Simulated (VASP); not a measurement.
# ZrS2 in VASP: single point with PBEsol+D3(BJ)

Aim: the single point of ZrS2 with PBEsol+D3(BJ).

All numbers are computed with VASP 6.6.1; they aren't measurements. Logs are shortened: lines on timing, memory, paths and dates and some standing lists are left out, and cuts for length are marked.

### 1 The cell of the first run

The cell holds a slab with vacuum, 9 atoms: a = 6.244 Å, b = 6.244 Å, c = 24.240 Å, α = 90.00°, β = 90.00°, γ = 120.00°.

### 2 Single point, PBEsol+D3(BJ)

The input, INCAR:

```
SYSTEM = ZrS2
PREC = Accurate
ENCUT = 400
EDIFF = 1E-6
ISMEAR = 0
SIGMA = 0.04
LREAL = .False.
LASPH = .True.
NELM = 120
ALGO = Normal
ISIF = 2
LWAVE = .False.
LCHARG = .False.
LDIPOL = .True.
IDIPOL = 3
DIPOL = 0.5 0.5 0.625
GGA = PS
IVDW = 12
NBANDS = 46
GGA_COMPAT = .False.
NELMDL = -8
```

The input, KPOINTS:

```
Automatic mesh
0
Gamma
  6 6 1
  0 0 0
```

The input, POSCAR:

```
ZrS2
1.0
    6.2444288613      0.0000000000      0.0000000000
   -3.1222144306      5.4078340654      0.0000000000
    0.0000000000      0.0000000000     24.2400000000
S Zr
6 3
Direct
    0.7777780000      0.5555560000      0.5659509567
    0.4475144849      0.8940803532      0.5651239292
    0.1127941735      0.2261034509      0.5649301319
    0.4440254653      0.2242508287      0.6854757370
    0.1140128474      0.5598238052      0.6853240631
    0.7800019460      0.8914231772      0.6852816254
    0.4457485772      0.5581467411      0.6251390774
    0.1130567318      0.8921282052      0.6245507561
    0.7793543355      0.2250186815      0.6259783271
```

Potentials or basis: VASP PAW PBE potentials, release 64 (S, Zr_sv).

Started as:

```
cat potpaw_PBE.64/S/POTCAR potpaw_PBE.64/Zr_sv/POTCAR > POTCAR
mpirun -np 1 vasp_std > vasp.out
```

OUTCAR:

```text
SYSTEM = ZrS2
   PREC = Accurate
   ENCUT = 400
   EDIFF = 1E-6
   ISMEAR = 0
   LREAL = .False.
   LASPH = .True.
   NELM = 120
   ISIF = 2
   GGA = PS
   IVDW = 12
   NELMDL = -8
 IVDW          = 12

 ion  position               nearest neighbor table
   1  0.778  0.556  0.566-   7 2.53   9 2.53   8 2.53
   2  0.448  0.894  0.565-   8 2.53   9 2.54   7 2.55
   3  0.113  0.226  0.565-   7 2.54   8 2.54   9 2.55
   4  0.444  0.224  0.685-   9 2.54   7 2.54   8 2.54
   5  0.114  0.560  0.685-   9 2.54   7 2.54   8 2.55
   6  0.780  0.891  0.685-   9 2.53   7 2.54   8 2.55
   7  0.446  0.558  0.625-   1 2.53   3 2.54   5 2.54   4 2.54   6 2.54   2 2.55   8 3.60   9 3.60
                             8 3.61   9 3.61   9 3.61   8 3.61
   8  0.113  0.892  0.625-   2 2.53   1 2.53   3 2.54   4 2.54   6 2.55   5 2.55   7 3.60   9 3.60
                             9 3.60   7 3.61   9 3.61   7 3.61
   9  0.779  0.225  0.626-   1 2.53   6 2.53   5 2.54   4 2.54   2 2.54   3 2.55   8 3.60   7 3.60
                             8 3.60   7 3.61   7 3.61   8 3.61

  LATTYP: Found a hexagonal cell.
 ALAT       =     6.2444288613
 C/A-ratio  =     3.8818602211

  Lattice vectors:

 A1 = (   6.2444288613,   0.0000000000,   0.0000000000)
 A2 = (  -3.1222144306,   5.4078340654,   0.0000000000)
 A3 = (   0.0000000000,   0.0000000000,  24.2400000000)

Analysis of symmetry for initial positions (statically):
=====================================================================
 Subroutine PRICEL returns:
 Original cell was already a primitive cell.

 Routine SETGRP: Setting up the symmetry group for a
 hexagonal supercell.

 Subroutine GETGRP returns: Found  1 space group operations
 (whereof  1 operations were pure point group operations)
 out of a pool of 24 trial point group operations.

The static configuration has the point symmetry C_1 .

Analysis of symmetry for dynamics (positions and initial velocities):
=====================================================================
 Subroutine PRICEL returns:
 Original cell was already a primitive cell.

 Routine SETGRP: Setting up the symmetry group for a
 hexagonal supercell.

 Subroutine GETGRP returns: Found  1 space group operations
 (whereof  1 operations were pure point group operations)
 out of a pool of 24 trial point group operations.

[... 119 lines left out ...]
   PSTRESS=    0.0 pullay stress
   NELECT =      72.0000    total number of electrons
   NUPDOWN=      -1.0000    fix difference up-down
   EMIN   =  10.00;   EMAX   =-10.00  energy-range for DOS
   EFERMI =   0.00;   METHOD = LEGACY
   ISMEAR =     0;   SIGMA  =   0.04  broadening in eV -4-tet -1-fermi 0-gaus
   EFERMI_NEDOS =   21; number of points for ismear=-14 and -15
   IALGO  =     38    algorithm
   IMIX   =      4    mixing-type and parameters
     AMIX     =   0.40;   BMIX     =  1.00
     AMIX_MAG =   1.60;   BMIX_MAG =  1.00
  volume/ion in A,a.u.               =      90.95       613.77
  Fermi-wavevector in a.u.,A,eV,Ry     =   0.728064  1.375841  7.212134  0.530077
  Thomas-Fermi vector in A             =   1.819444
   LORBIT       =      0    0 simple, 1 ext, 2 COOP (PROOUT), +10 PAW based schemes
   GGA     = PS    functional components
   LHFCALC =     F    Hartree Fock is set to
   AEXX    =    0.0000 exact exchange contribution
   IVDW    =    12    specifies the selected vdW correction
   LEPSILON=     F    determine dielectric tensor
   LRPA    =     F    only Hartree local field effects (RPA)
 non-spin polarized calculation
 Gauss-broadening in eV      SIGMA  =   0.04
  energy-cutoff  :      400.00
  volume of cell :      818.56
 maximum number of plane-waves:     14896
 NGX is ok and might be reduce to    42
   NGX = 21   NGY = 21   NGZ = 79

 dipolmoment           0.000000      0.000000     -0.000001 electrons x Angstroem

 number of electron      72.0000002 magnetization

 dipolmoment           0.000000      0.000000      0.003568 electrons x Angstroem

 Free energy of the ion-electron system (eV)
  ---------------------------------------------------
  ext. energy  EPLUGINS =         0.00000000
  ---------------------------------------------------
  free energy    TOTEN  =       -67.53866502 eV

  energy without entropy =      -67.53866502  energy(sigma->0) =      -67.53866502

 E-fermi :  -3.2987     XC(G=0):  -2.7681

 val. band max:       -3.6197990607   @ k =   0.0000   0.0000   0.0000
 cond. band min:      -2.6601992320   @ k =   0.5000   0.5000   0.0000
 fundamental gap:      0.9595998287
 Fermi energy:        -3.2986869241

 k-point     1 :       0.0000    0.0000    0.0000
  band No.  band energies     occupation
      1     -52.2914      2.00000
      2     -52.2651      2.00000
      3     -52.2613      2.00000
      4     -30.4657      2.00000
      5     -30.4634      2.00000
      6     -30.4619      2.00000
[... 969 lines left out ...]
     45      -0.0966      0.00000
     46       1.6975      0.00000

------------------------ aborting loop because EDIFF is reached ----------------------------------------

 vacuum level on the upper side and lower side of the slab       (xc-potential included)        -0.066        -0.085

 Edisp (eV)   -1.80712

 E8    (eV) :    -1.2230

  FORCE on cell =-STRESS in cart. coord.  units (eV):
  Direction    XX          YY          ZZ          XY          YZ          ZX
  --------------------------------------------------------------------------------------
  -------------------------------------------------------------------------------------
  Total       0.09579     0.08798     0.38476     0.00082     0.00996    -0.00800
  in kB       0.18749     0.17221     0.75310     0.00160     0.01950    -0.01566
  external pressure =        0.37 kB  Pullay stress =        0.00 kB

 VOLUME and BASIS-vectors are now :
 -----------------------------------------------------------------------------
  energy-cutoff  :      400.00
  volume of cell :      818.56
      direct lattice vectors                 reciprocal lattice vectors
     6.244428861  0.000000000  0.000000000     0.160142748  0.092458458  0.000000000
    -3.122214431  5.407834065  0.000000000     0.000000000  0.184916916  0.000000000
     0.000000000  0.000000000 24.240000000     0.000000000  0.000000000  0.041254125

 POSITION                                       TOTAL-FORCE (eV/Angst)
 -----------------------------------------------------------------------------------
      3.12221      3.00435     13.71865         0.010586      0.067855     -0.206549
      0.00296      4.83504     13.69860         0.023818     -0.058114     -0.042790
     -0.00161      1.22273     13.69391        -0.026876     -0.016444     -0.008439
      2.07253      1.21271     16.61593         0.014824      0.009280      0.022750
     -1.03594      3.02743     16.61226        -0.018039      0.003922      0.038742
      2.08745      4.82067     16.61123         0.004459     -0.013678      0.041512
      1.04079      3.01836     15.15337        -0.033022      0.025251      0.046633
     -2.07944      4.82448     15.13911        -0.006298      0.008661      0.061211
      4.16407      1.21686     15.17371         0.030548     -0.026734      0.046930
 -----------------------------------------------------------------------------------
    total drift:                                0.000002     -0.000099     -0.000344

  FREE ENERGIE OF THE ION-ELECTRON SYSTEM (eV)
  ---------------------------------------------------
  free  energy   TOTEN  =       -69.3457898220 eV

  energy  without entropy=      -69.3457898220  energy(sigma->0) =      -69.34578982

 vacuum level on the upper side and lower side of the slab         2.625         2.606
```

Wall time 41 min (1 thread of Intel Xeon 8259CL, shared host); peak memory 0.81 GiB.

Results:

| Quantity | Value |
| --- | --- |
| Free energy | -69.3458 eV |
| Largest force | 0.218 eV/Å |
| Band gap on the k mesh | 0.96 eV |
| Dispersion energy per atom | -0.201 eV |

Forces in eV/Å, atoms in the order of the input:
```
S    0.011  0.068 -0.207
S    0.024 -0.058 -0.043
S   -0.027 -0.016 -0.008
S    0.015  0.009  0.023
S   -0.018  0.004  0.039
S    0.004 -0.014  0.042
Zr  -0.033  0.025  0.047
Zr  -0.006  0.009  0.061
Zr   0.031 -0.027  0.047
```

Caveat: the PAW data sets were made with another functional, which shifts forces and pressure a little.
